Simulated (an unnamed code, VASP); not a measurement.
## Co: VASP beside the unnamed code

```xyz
2
Lattice="0.0000 3.0613 3.0613 3.0613 0.0000 3.0613 3.0613 3.0613 0.0000" Properties=species:S:1:pos:R:3 pbc="T T T"
Co    0.0000    0.0000    0.0000
Co    1.5306    1.5306    1.5306
```

Alike in both runs: task relaxation of cell and atoms; functional PBEsol; k mesh 6 × 6 × 6; occupations gaussian, width 0.1 eV; collinear spin.

|  | VASP | unnamed code |
| --- | --- | --- |
| version | VASP 6.6.1 | unnamed code |
| potentials or method | VASP PAW PBE potentials, release 64 (Co), cutoff 600 eV | scalar-relativistic, plane waves, PAW |
| valence electrons in the cell | 18 | 34 |

|  | VASP | unnamed code | unnamed code less VASP |
| --- | --- | --- | --- |
| gap on the k mesh at the Fermi level, each at its own relaxed structure (eV) | none | none | - |
| net moment per atom (μB) | 1.65 | 1.65 | +0.002 |
| size of the moment on the site where the two differ most (μB) | 1.64 | 1.66 | +0.025 |
| relaxed volume (Å³/atom) | 15.40 | 15.51 | +0.115 |
| relaxed cell length with the largest relative difference (Å) | 3.518 | 3.527 | +0.0087 |

VASP's potentials were made for PBE, not for PBEsol. Site moments also hang on the region over which each program counts them. A gap of «none» marks a metal or a gap that the smearing closes. VASP's potentials hold 18 valence electrons a cell and the unnamed code's 34, so a difference there can come from the potentials and not from the codes.

Noted on VASP's run: the volume moved by over 15 %.

Cost of the runs:

- unnamed code: 20 s of wall time on 1 thread of an Arm Neoverse V1, started by `dft run input.yaml --threads 1 --pin off --max-ram 2560MiB --backend cpu --events-out ev --progress --plain --runs-dir out`.

Each time is that of a single run on a shared host, so it is rough. The unnamed code's time covers its whole relaxation, of 7 steps. The unnamed code was a development build.
